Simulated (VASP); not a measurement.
A run of VASP 6.6.1 is set up as follows.

File INCAR:

```
SYSTEM = ZrO2
PREC = Accurate
ENCUT = 600
EDIFF = 1E-6
ISMEAR = 0
SIGMA = 0.05
LREAL = .False.
LASPH = .True.
NELM = 120
ALGO = Normal
ISIF = 2
LWAVE = .False.
LCHARG = .True.
GGA = PS
LELF = .True.
LVHAR = .True.
NBANDS = 19
GGA_COMPAT = .False.
```

File KPOINTS:

```
regular mesh
0
Gamma
  8 8 8
  0 0 0
```

File POSCAR:

```
ZrO2
1.0
    0.0000000000      2.5321097287      2.5321097287
    2.5321097287      0.0000000000      2.5321097287
    2.5321097287      2.5321097287      0.0000000000
Zr O
1 2
Direct
   -0.0069540799      0.0069540799      0.0069540799
    0.2449449268      0.2052941965      0.2550550732
    0.7947058035      0.7550550732      0.7052941965
```

Potentials or basis: VASP PAW PBE potentials, release 64 (Zr_sv, O).

Launch:

```console
$ cat potpaw_PBE.64/Zr_sv/POTCAR potpaw_PBE.64/O/POTCAR > POTCAR
$ mpirun -np 1 vasp_std > vasp.out
```

Task: Predict the largest force.

Result: 2.668 eV/Å.

Task: Predict the pressure.

Result: 6.0 GPa.

Stress tensor (GPa, compression positive):
```
3.74 9.84 0.00
9.84 4.36 0.00
0.00 0.00 9.80
```

Caveat: the cell differs from its parent crystal (mode 4 frozen in at -0.100 Å and mode 9 at -0.126 Å (largest displacements)); the PAW data sets were made with another functional, which shifts forces and pressure a little.

Timing: the PBEsol single point behind this (3 atoms in its input) needed 53 s of wall time on one MPI rank of Intel Xeon 6975P-C (Granite Rapids). The host was shared with other jobs, which can slow a run.
